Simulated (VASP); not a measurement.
# Co (P6_3/mmc) in VASP: a series of runs, part 2 of 2

VASP 6.6.1. Earlier steps stand in the parts before.

**3. Single point, PBEsol, collinear spin, ferromagnetic start (strain -0.040 along x and y, -0.080 along z)**

The input, INCAR:

```
  PREC = Accurate
  ENCUT = 520
  EDIFF = 1E-7
  ISMEAR = 0
  SIGMA = 0.15
  LREAL = F
  LASPH = T
  NELM = 150
  ALGO = Fast
  ISIF = 2
  LWAVE = F
  LCHARG = F
  ISPIN = 2
  MAGMOM = 1.94 1.94
  LORBIT = 11
  LMAXMIX = 4
  GGA = PS
  NBANDS = 20
```

The input, KPOINTS:

```
Automatic mesh
0
Gamma
  24 24 12
```

The input, POSCAR:

```
Co
1.0
    2.4182408346      0.0000000000      0.0000000000
   -1.2091204173      2.0942579953      0.0000000000
    0.0000000000      0.0000000000      3.7637200000
Co
2
Direct
    0.3333333333      0.6666666667      0.2500000000
    0.6666666667      0.3333333333      0.7500000000
```

Potentials or basis: VASP PAW PBE potentials, release 64 (Co).

Run with:

```console
$ cat potpaw_PBE.64/Co/POTCAR > POTCAR
$ mpirun -np 1 vasp_std > vasp.out
```

Run time: 9.8 min. Hardware: 1 thread of Intel Xeon 8259CL, shared host; peak memory 0.32 GiB.

It converged, with:

```yaml
Free_energy: -15.3490 eV
Pressure: 24.2 GPa
Net_moment: 2.97 μB per cell
Site_moments: Co +1.48 μB
Valence_electrons_inside_the_program's_atomic_spheres: Co 8.56
```

Stress tensor (GPa, compression positive):
```
19.02  0.00  0.00
 0.00 19.02  0.00
 0.00  0.00 34.69
```

Levels at points of the mesh, in eV from the Fermi level:
Spin up:
```tsv
k point	band 8	band 9	band 10	band 11	band 12	band 13
(0.00, 0.00, 0.00)	-2.05	-2.05	-0.52	-0.52	0.33	8.22
(0.50, 0.00, 0.00)	-0.51	-0.28	-0.16	1.65	3.91	11.09
(0.00, 0.00, 0.50)	-2.89	-0.89	-0.89	-0.89	-0.89	17.60
(0.50, 0.00, 0.50)	-0.93	-0.37	-0.37	1.81	1.81	8.45
```
Spin down:
| k point | band 4 | band 5 | band 6 | band 7 | band 8 | band 9 | band 10 | band 11 |
| --- | --- | --- | --- | --- | --- | --- | --- | --- |
| (0.00, 0.00, 0.00) | -1.26 | -0.99 | -0.75 | -0.75 | -0.48 | -0.48 | 0.39 | 1.18 |
| (0.50, 0.00, 0.00) | -2.26 | -1.63 | -1.15 | -0.62 | 1.23 | 1.48 | 1.59 | 2.91 |
| (0.00, 0.00, 0.50) | -1.70 | -1.40 | -1.40 | -1.40 | -1.40 | 0.79 | 0.79 | 0.79 |
| (0.50, 0.00, 0.50) | -2.80 | -0.26 | -0.26 | 0.24 | 0.24 | 1.38 | 1.38 | 2.53 |

Caveat: the cell differs from its parent crystal (strain -0.040 along x and y, -0.080 along z); the stress differs along the axes, from 19 to 35 GPa; the PAW data sets were made with another functional, which shifts forces and pressure a little.

**4. Single point, PBEsol, collinear spin, ferromagnetic start (strain -0.040 along x and y, +0.080 along z)**

The input, INCAR:

```
PREC     = Accurate       # precision mode
ENCUT    = 520            # plane-wave cutoff, eV
EDIFF    = 1E-7           # SCF threshold, eV
ISMEAR   = 0              # smearing method
SIGMA    = 0.15           # smearing width, eV
LREAL    = F              # projectors in reciprocal space
LASPH    = T              # aspherical terms in the spheres
NELM     = 150            # most SCF steps
ALGO     = Normal         # electronic algorithm
ISIF     = 2              # what is computed and relaxed
LWAVE    = F              # write WAVECAR
LCHARG   = F              # write CHGCAR
ISPIN    = 2              # spin polarisation
MAGMOM   = 1.94 1.94      # initial moments
LORBIT   = 11             # projections on sites
LMAXMIX  = 4              # l up to which the mixer works
GGA      = PS             # functional
NBANDS   = 20             # bands
```

KPOINTS is that of step 3.

Edit POSCAR of step 3 so:

```diff
@@ -4,3 +4,3 @@
    -1.2091204173      2.0942579953      0.0000000000
-    0.0000000000      0.0000000000      3.7637200000
+    0.0000000000      0.0000000000      4.4182800000
 Co
```

Run with:

```console
$ cat potpaw_PBE.64/Co/POTCAR > POTCAR
$ mpirun -np 1 vasp_std > vasp.out
```

It took 4.8 min on 1 thread of AMD EPYC 7R13 (Zen 3), shared host; peak memory 0.31 GiB.

It converged, with:

```
Free energy                                           : -15.2186 eV
Pressure                                              : -12.2 GPa
Net moment                                            : 3.31 μB per cell
Site moments                                          : Co +1.67 μB
Valence electrons inside the program's atomic spheres : Co 8.23
```

Stress tensor (GPa, compression positive):
```
 -2.22   0.00   0.00
  0.00  -2.22   0.00
  0.00   0.00 -32.07
```

Levels at points of the mesh, in eV from the Fermi level:
Spin up:
| k point | band 8 | band 9 | band 10 | band 11 | band 12 | band 13 | band 14 | band 15 |
| --- | --- | --- | --- | --- | --- | --- | --- | --- |
| (0.00, 0.00, 0.00) | -1.67 | -1.67 | -1.38 | -1.02 | -1.02 | 4.30 | 20.91 | 23.22 |
| (0.50, 0.00, 0.00) | -1.00 | -0.47 | -0.40 | 1.37 | 3.43 | 8.67 | 9.32 | 11.67 |
| (0.00, 0.00, 0.50) | -2.56 | -1.26 | -1.26 | -1.26 | -1.26 | 11.54 | 11.54 | 23.82 |
| (0.50, 0.00, 0.50) | -1.19 | -0.43 | -0.43 | 1.57 | 1.57 | 7.23 | 7.23 | 16.97 |
Spin down:
| k point | band 4 | band 5 | band 6 | band 7 | band 8 | band 9 | band 10 | band 11 |
| --- | --- | --- | --- | --- | --- | --- | --- | --- |
| (0.00, 0.00, 0.00) | -1.36 | -0.96 | -0.96 | -0.75 | -0.75 | 0.25 | 0.25 | 0.99 |
| (0.50, 0.00, 0.00) | -1.39 | -1.36 | -1.01 | -0.61 | 1.01 | 1.38 | 1.46 | 2.45 |
| (0.00, 0.00, 0.50) | -2.03 | -0.93 | -0.93 | -0.93 | -0.93 | 0.70 | 0.70 | 0.70 |
| (0.50, 0.00, 0.50) | -2.59 | 0.13 | 0.13 | 0.26 | 0.26 | 1.42 | 1.42 | 2.06 |

Caveat: the cell differs from its parent crystal (strain -0.040 along x and y, +0.080 along z); the stress differs along the axes, from -32 to -2 GPa; the PAW data sets were made with another functional, which shifts forces and pressure a little.

**5. Single point, PBEsol, collinear spin, ferromagnetic start (strain +0.080 along x and y, -0.080 along z)**

The input, INCAR:

```
PREC = Accurate
ENCUT = 520
EDIFF = 1E-7
ISMEAR = 0
SIGMA = 0.15
LREAL = F
LASPH = T
NELM = 150
ALGO = Normal
ISIF = 2
LWAVE = F
LCHARG = T
ISPIN = 2
MAGMOM = 1.94 1.94
LORBIT = 11
LMAXMIX = 4
GGA = PS
LELF = T
LVHAR = T
NBANDS = 20
```

The input, KPOINTS:

```
regular mesh
0
Gamma
  24 24 12
```

The input, POSCAR:

```
Co
1.0
    2.7205209390      0.0000000000      0.0000000000
   -1.3602604695      2.3560402447      0.0000000000
    0.0000000000      0.0000000000      3.7637200000
Co
2
Direct
    0.3333333333      0.6666666667      0.2500000000
    0.6666666667      0.3333333333      0.7500000000
```

Run with:

```console
$ cat potpaw_PBE.64/Co/POTCAR > POTCAR
$ mpirun -np 1 vasp_std > vasp.out
```

Wall time 4.3 min (1 thread of AMD EPYC 7R13 (Zen 3), shared host); peak memory 0.33 GiB.

Results (log left out):

* Free energy: -14.9510 eV
* Pressure: -21.7 GPa
* Net moment: 3.34 μB per cell
* Site moments: Co +1.70 μB
* Valence electrons inside the program's atomic spheres: Co 8.12

Stress tensor (GPa, compression positive):
```
-29.60   0.00   0.00
  0.00 -29.60   0.00
  0.00   0.00  -5.90
```

Levels at points of the mesh, in eV from the Fermi level:
Spin up:
```csv
k point,band 9,band 10,band 11,band 12,band 13,band 14
"(0.00, 0.00, 0.00)",-1.89,-0.83,-0.83,1.71,7.74,19.08
"(0.50, 0.00, 0.00)",-0.97,-0.44,0.57,2.10,9.91,10.69
"(0.00, 0.00, 0.50)",-1.07,-1.07,-1.07,-1.07,17.82,17.82
"(0.50, 0.00, 0.50)",-1.04,-1.04,1.24,1.24,6.06,6.06
```
Spin down:
| k point | band 4 | band 5 | band 6 | band 7 | band 8 | band 9 | band 10 | band 11 |
| --- | --- | --- | --- | --- | --- | --- | --- | --- |
| (0.00, 0.00, 0.00) | -0.88 | -0.69 | -0.69 | -0.38 | -0.38 | -0.01 | 0.95 | 0.95 |
| (0.50, 0.00, 0.00) | -2.19 | -1.51 | -0.49 | 0.08 | 0.67 | 0.99 | 1.39 | 2.03 |
| (0.00, 0.00, 0.50) | -1.21 | -1.21 | -1.21 | -0.72 | -0.72 | 0.75 | 0.75 | 0.75 |
| (0.50, 0.00, 0.50) | -1.75 | -0.37 | -0.37 | 0.19 | 0.19 | 0.90 | 0.90 | 1.92 |

Caveat: the cell differs from its parent crystal (strain +0.080 along x and y, -0.080 along z); the stress differs along the axes, from -30 to -6 GPa; the PAW data sets were made with another functional, which shifts forces and pressure a little.

**6. Summary**

| cell | gap on the mesh (eV) | pressure (GPa) | moment (μB) |
| --- | --- | --- | --- |
| a = 2.317, b = 2.317, c = 4.091 Å, angles 90.0, 90.0, 120.0°, 2 atoms | none | 27.6 | 3.05 |
| a = 2.418, b = 2.418, c = 3.764 Å, angles 90.0, 90.0, 120.0°, 2 atoms | none | 24.2 | 2.97 |
| a = 2.418, b = 2.418, c = 4.418 Å, angles 90.0, 90.0, 120.0°, 2 atoms | none | -12.2 | 3.31 |
| a = 2.721, b = 2.721, c = 3.764 Å, angles 90.0, 90.0, 120.0°, 2 atoms | none | -21.7 | 3.34 |

Alike in all rows: task single point; level PBEsol; potentials or basis VASP PAW PBE potentials, release 64 (Co); spin collinear, ferromagnetic start; k mesh 24 × 24 × 12; cutoff (eV) 520; smearing gaussian 0.15 eV.

Caveats: the PAW data sets were made with another functional, which shifts forces and pressure a little; the stress differs along the axes, from 1 to 41 GPa (at least some runs); the stress differs along the axes, from 19 to 35 GPa (at least some runs); the stress differs along the axes, from -32 to -2 GPa (at least some runs); the stress differs along the axes, from -30 to -6 GPa (at least some runs).

Absolute energies hang on the potentials; compare differences alone.
